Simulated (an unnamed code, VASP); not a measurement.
# Sb: VASP beside the unnamed code

```
Sb
1.0
     2.15420    1.24373    3.75800
    -2.15420    1.24373    3.75800
     0.00000   -2.48746    3.75800
Sb
2
Direct
  0.76651 0.76651 0.76651
  0.23349 0.23349 0.23349
```

Alike in both runs: task single point; functional HSE06; k mesh 4 × 4 × 4; occupations fermi-dirac, width 0.05 eV; non-collinear spin, spin-orbit coupling.

|  | VASP | unnamed code |
| --- | --- | --- |
| version | VASP 6.6.1 | unnamed code |
| potentials or method | VASP PAW PBE potentials, release 64 (Sb) | unnamed-code PAW |
| plane-wave cutoff (eV) | 520 | 420 |
| valence electrons in the cell | 10 | 30 |

|  | VASP | unnamed code | unnamed code less VASP |
| --- | --- | --- | --- |
| pressure (GPa) | -0.1 | 0.8 | +0.95 |
| traceless stress, the component that is largest in VASP (GPa) | -0.34 | -0.43 | -0.092 |
| rms of the force components (eV/Å) | 0.220 | 0.174 | -0.0466 |

Atom by atom the forces differ by 0.047 eV/Å (rms over components). VASP's potentials hold 10 valence electrons a cell and the unnamed code's 30, so a difference there can come from the potentials and not from the codes.

The k mesh is coarse, so the values compare programs but aren't converged.

How long it took:

- unnamed code: 131 s of wall time on 2 threads of an Intel Xeon at 2.7 GHz, started by `dft run input.yaml --threads 2 --pin off --max-ram 5632MiB --backend cpu --events-out ev --progress --plain --runs-dir out`.

Each run was timed once on a shared host, so it is rough. A time includes anything else that the run computed. The unnamed code was a development build.
